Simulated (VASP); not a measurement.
# LiH (Fm-3m) in VASP: a series of runs

LiH is run at these levels: r2SCAN, PBE; tasks: electric field gradients.

Everything below comes from runs of VASP 6.6.1. Logs are shortened: lines on timing, memory, paths and dates and some standing lists are left out, and cuts for length are marked.

## Step 1: The cell of the first run

The structure is cubic, space group Fm-3m (No. 225). The conventional cell has a = 4.074 Å, b = 4.074 Å, c = 4.074 Å, α = 90.00°, β = 90.00°, γ = 90.00°. Within 2.7 Å of Li (site symmetry m-3m) lie 6 H at 2.04 Å. Within 2.7 Å of H (site symmetry m-3m) lie 6 Li at 2.04 Å.

## Step 2: Electric field gradients, r2SCAN

POSCAR

```
LiH
1.0
    0.0000000000      2.0367500000      2.0367500000
    2.0367500000      0.0000000000      2.0367500000
    2.0367500000      2.0367500000      0.0000000000
Li H
1 1
Direct
    0.0000000000      0.0000000000      0.0000000000
    0.5000000000      0.5000000000      0.5000000000
```

INCAR.step1

```
ALGO = Normal
EDIFF = 1E-5
ENCUT = 720
GGA = PE
GGA_COMPAT = F
ISMEAR = -1
LASPH = T
LCHARG = F
LREAL = F
LWAVE = T
NBANDS = 9
NELM = 120
PREC = Accurate
SIGMA = 0.02
```

INCAR.step2

```
ALGO = Normal
EDIFF = 1E-8
ENCUT = 720
GGA_COMPAT = F
ISIF = 2
ISMEAR = -1
ISTART = 1
LASPH = T
LCHARG = F
LEFG = T
LMIXTAU = T
LREAL = F
LWAVE = F
METAGGA = R2SCAN
NBANDS = 9
NELM = 120
PREC = Accurate
SIGMA = 0.02
```

KPOINTS

```
k-points
0
Gamma
  12 12 12
```

Potentials or basis: VASP PAW PBE potentials, release 64 (Li_sv, H).

Started as:

```bash
> cat potpaw_PBE.64/Li_sv/POTCAR potpaw_PBE.64/H/POTCAR > POTCAR
> cp INCAR.step1 INCAR
> mpirun -np 1 vasp_std > vasp.out
> cp INCAR.step2 INCAR
> mpirun -np 1 vasp_std > vasp.out
```

OUTCAR:

```text
EDIFF = 1E-8
   ENCUT = 720
   ISIF = 2
   ISMEAR = -1
   ISTART = 1
   LASPH = T
   LREAL = F
   METAGGA = R2SCAN
   NELM = 120
   PREC = Accurate

 ion  position               nearest neighbor table
   1  0.000  0.000  0.000-
   2  0.500  0.500  0.500-

  LATTYP: Found a face centered cubic cell.
 ALAT       =     4.0735000000

  Lattice vectors:

 A1 = (   0.0000000000,   2.0367500000,   2.0367500000)
 A2 = (   2.0367500000,   0.0000000000,   2.0367500000)
 A3 = (   2.0367500000,   2.0367500000,   0.0000000000)

Analysis of symmetry for initial positions (statically):
=====================================================================
 Subroutine PRICEL returns:
 Original cell was already a primitive cell.

 Routine SETGRP: Setting up the symmetry group for a
 face centered cubic supercell.

 Subroutine GETGRP returns: Found 48 space group operations
 (whereof 48 operations were pure point group operations)
 out of a pool of 48 trial point group operations.

The static configuration has the point symmetry O_h .

Analysis of symmetry for dynamics (positions and initial velocities):
=====================================================================
 Subroutine PRICEL returns:
 Original cell was already a primitive cell.

 Routine SETGRP: Setting up the symmetry group for a
 face centered cubic supercell.

 Subroutine GETGRP returns: Found 48 space group operations
 (whereof 48 operations were pure point group operations)
 out of a pool of 48 trial point group operations.

The dynamic configuration has the point symmetry O_h .

 Subroutine INISYM returns: Found 48 space group operations
 (whereof 48 operations are pure point group operations),
 and found     1 'primitive' translations

----------------------------------------------------------------------------------------

                                     Primitive cell

  volume of cell :      16.8983

  direct lattice vectors                    reciprocal lattice vectors
     0.000000000  2.036750000  2.036750000    -0.245489137  0.245489137  0.245489137
     2.036750000  0.000000000  2.036750000     0.245489137 -0.245489137  0.245489137
     2.036750000  2.036750000  0.000000000     0.245489137  0.245489137 -0.245489137

  length of vectors
     2.880399473  2.880399473  2.880399473     0.425199658  0.425199658  0.425199658

[... 126 lines left out ...]
  energy without entropy =       -6.81490799  energy(sigma->0) =       -6.81490799

 E-fermi :   0.0153     XC(G=0):  -8.6576

 val. band max:       -0.4059278028   @ k =   0.5000   0.5000   0.0000
 cond. band min:       3.1994458340   @ k =   0.5000   0.5000   0.0000
 fundamental gap:      3.6053736369
 Fermi energy:         0.0152911264

 k-point     1 :       0.0000    0.0000    0.0000
  band No.  band energies     occupation
      1     -46.1759      2.00000
      2      -5.6746      2.00000
      3      16.5675      0.00000
      4      18.4482      0.00000
      5      18.4482      0.00000
      6      18.4482      0.00000
      7      22.8220      0.00000
      8      22.8220      0.00000
      9      22.8220      0.00000
[... 265 lines left out ...]
 k-point    24 :      -0.4167    0.1667    0.0000
  band No.  band energies     occupation
      1     -46.1355      2.00000
      2      -2.4144      2.00000
      3       5.3329      0.00000
      4      10.3996      0.00000
      5      14.8514      0.00000
      6      16.4020      0.00000
      7      22.6144      0.00000
      8      24.4604      0.00000
      9      28.3685      0.00000

 [... further k-points ...]

------------------------ aborting loop because EDIFF is reached ----------------------------------------

  FORCE on cell =-STRESS in cart. coord.  units (eV):
  Direction    XX          YY          ZZ          XY          YZ          ZX
  --------------------------------------------------------------------------------------
  -------------------------------------------------------------------------------------
  Total       -0.2040196     -0.2040196     -0.2040196      0.0000000      0.0000000      0.0000000
  in kB      -19.3436856    -19.3436856    -19.3436856      0.0000000      0.0000000      0.0000000
  external PRESSURE =     -19.3436856 kB  Pullay stress =       0.0000000 kB

 VOLUME and BASIS-vectors are now :
 -----------------------------------------------------------------------------
  energy-cutoff  :      720.00
  volume of cell :       16.90
      direct lattice vectors                 reciprocal lattice vectors
     0.000000000  2.036750000  2.036750000    -0.245489137  0.245489137  0.245489137
     2.036750000  0.000000000  2.036750000     0.245489137 -0.245489137  0.245489137
     2.036750000  2.036750000  0.000000000     0.245489137  0.245489137 -0.245489137

 POSITION                                       TOTAL-FORCE (eV/Angst)
 -----------------------------------------------------------------------------------
      0.00000      0.00000      0.00000         0.000000      0.000000      0.000000
      2.03675      2.03675      2.03675         0.000000      0.000000     -0.000000
 -----------------------------------------------------------------------------------
    total drift:                                0.000000      0.000000      0.000000

  FREE ENERGIE OF THE ION-ELECTRON SYSTEM (eV)
  ---------------------------------------------------
  free  energy   TOTEN  =        -6.8149079882 eV

  energy  without entropy=       -6.8149079882  energy(sigma->0) =       -6.81490799

 Electric field gradients (V/A^2)
---------------------------------------------------------------------
 ion       V_xx      V_yy      V_zz      V_xy      V_xz      V_yz
---------------------------------------------------------------------
   1      -0.000     0.000    -0.000    -0.002    -0.002    -0.002
   2      -0.000     0.000    -0.000     0.000     0.000     0.000
---------------------------------------------------------------------

 Electric field gradients after diagonalization (V/A^2)
 (convention: |V_zz| > |V_xx| > |V_yy|)
----------------------------------------------------------------------
 ion       V_xx      V_yy      V_zz     asymmetry (V_yy - V_xx)/ V_zz
----------------------------------------------------------------------
   1       0.002     0.002    -0.003       0.000
   2      -0.000    -0.000     0.000       0.000
----------------------------------------------------------------------

           NMR quadrupolar parameters

 Cq : quadrupolar parameter    Cq=e*Q*V_zz/h
 eta: asymmetry parameters     (V_yy - V_xx)/ V_zz
 Q  : nuclear electric quadrupole moment in mb (millibarn)
----------------------------------------------------------------------
 ion       Cq(MHz)       eta       Q (mb)
----------------------------------------------------------------------
   1      -0.000       0.000       1.000
   2       0.000       0.000       1.000
----------------------------------------------------------------------
```

Run time: 2.7 min. Hardware: 1 thread of Intel Xeon 8481C, shared host; peak memory 0.16 GiB.

What came out:

* Free energy: -6.8149 eV
* Pressure: -1.9 GPa
* Band gap on the k mesh: 3.61 eV
* Largest electric field gradient by atom: under 0.05 V/Å² on every atom

Levels at points of the mesh, in eV from the valence-band top:
| k point | band 1 | band 2 | band 3 | band 4 | band 5 |
| --- | --- | --- | --- | --- | --- |
| (0.00, 0.00, 0.00) | -45.77 | -5.27 | 16.97 | 18.85 | 18.85 |
| (0.50, 0.00, 0.00) | -45.73 | -2.50 | 5.54 | 14.50 | 17.66 |
| (0.50, 0.50, 0.00) | -45.72 | 0.00 | 3.61 | 11.48 | 11.48 |

Caveat: the PAW data sets were made with another functional, which shifts forces and pressure a little.

## Step 3: Electric field gradients, PBE

INCAR

```
PREC = Accurate ; ENCUT = 650
EDIFF = 1E-8 ; ISMEAR = -1
SIGMA = 0.02 ; LREAL = False
LASPH = True ; NELM = 120
ALGO = Normal ; ISIF = 2
LWAVE = False ; LCHARG = False
GGA = PE ; LEFG = True
NBANDS = 9 ; GGA_COMPAT = False
```

KPOINTS

```
regular mesh
0
Gamma
  12 12 12
```

POSCAR is that of step 2.

Potentials or basis: VASP PAW PBE potentials, release 64 (Li_sv, H).

Started as:

```bash
> cat potpaw_PBE.64/Li_sv/POTCAR potpaw_PBE.64/H/POTCAR > POTCAR
> mpirun -np 1 vasp_std > vasp.out
```

OUTCAR:

```text
PREC = Accurate
   ENCUT = 650
   EDIFF = 1E-8
   ISMEAR = -1
   LREAL = False
   LASPH = True
   NELM = 120
   ISIF = 2
   GGA = PE

 ion  position               nearest neighbor table
   1  0.000  0.000  0.000-
   2  0.500  0.500  0.500-

  LATTYP: Found a face centered cubic cell.
 ALAT       =     4.0735000000

  Lattice vectors:

 A1 = (   0.0000000000,   2.0367500000,   2.0367500000)
 A2 = (   2.0367500000,   0.0000000000,   2.0367500000)
 A3 = (   2.0367500000,   2.0367500000,   0.0000000000)

Analysis of symmetry for initial positions (statically):
=====================================================================
 Subroutine PRICEL returns:
 Original cell was already a primitive cell.

 Routine SETGRP: Setting up the symmetry group for a
 face centered cubic supercell.

 Subroutine GETGRP returns: Found 48 space group operations
 (whereof 48 operations were pure point group operations)
[... 472 lines left out ...]
  energy-cutoff  :      650.00
  volume of cell :       16.90
      direct lattice vectors                 reciprocal lattice vectors
     0.000000000  2.036750000  2.036750000    -0.245489137  0.245489137  0.245489137
     2.036750000  0.000000000  2.036750000     0.245489137 -0.245489137  0.245489137
     2.036750000  2.036750000  0.000000000     0.245489137  0.245489137 -0.245489137

 POSITION                                       TOTAL-FORCE (eV/Angst)
 -----------------------------------------------------------------------------------
      0.00000      0.00000      0.00000         0.000000     -0.000000      0.000000
      2.03675      2.03675      2.03675        -0.000000      0.000000     -0.000000
 -----------------------------------------------------------------------------------
    total drift:                                0.000000     -0.000000     -0.000000

  FREE ENERGIE OF THE ION-ELECTRON SYSTEM (eV)
  ---------------------------------------------------
  free  energy   TOTEN  =        -6.1225462951 eV

  energy  without entropy=       -6.1225462951  energy(sigma->0) =       -6.12254630

 Electric field gradients (V/A^2)
---------------------------------------------------------------------
 ion       V_xx      V_yy      V_zz      V_xy      V_xz      V_yz
---------------------------------------------------------------------
   1       0.000    -0.000     0.000    -0.002    -0.002    -0.002
   2       0.000     0.000    -0.000     0.001     0.001     0.001
---------------------------------------------------------------------

 Electric field gradients after diagonalization (V/A^2)
 (convention: |V_zz| > |V_xx| > |V_yy|)
----------------------------------------------------------------------
 ion       V_xx      V_yy      V_zz     asymmetry (V_yy - V_xx)/ V_zz
----------------------------------------------------------------------
   1       0.002     0.002    -0.004       0.000
   2      -0.001    -0.001     0.002       0.000
----------------------------------------------------------------------

           NMR quadrupolar parameters

 Cq : quadrupolar parameter    Cq=e*Q*V_zz/h
 eta: asymmetry parameters     (V_yy - V_xx)/ V_zz
 Q  : nuclear electric quadrupole moment in mb (millibarn)
----------------------------------------------------------------------
 ion       Cq(MHz)       eta       Q (mb)
----------------------------------------------------------------------
   1      -0.000       0.000       1.000
   2       0.000       0.000       1.000
----------------------------------------------------------------------
```

It took 16 s on 1 thread of Intel Xeon 8481C, shared host; peak memory 0.14 GiB.

Results:

* Free energy: -6.1225 eV
* Pressure: -1.9 GPa
* Band gap on the k mesh: 3.01 eV
* Largest electric field gradient by atom: under 0.05 V/Å² on every atom
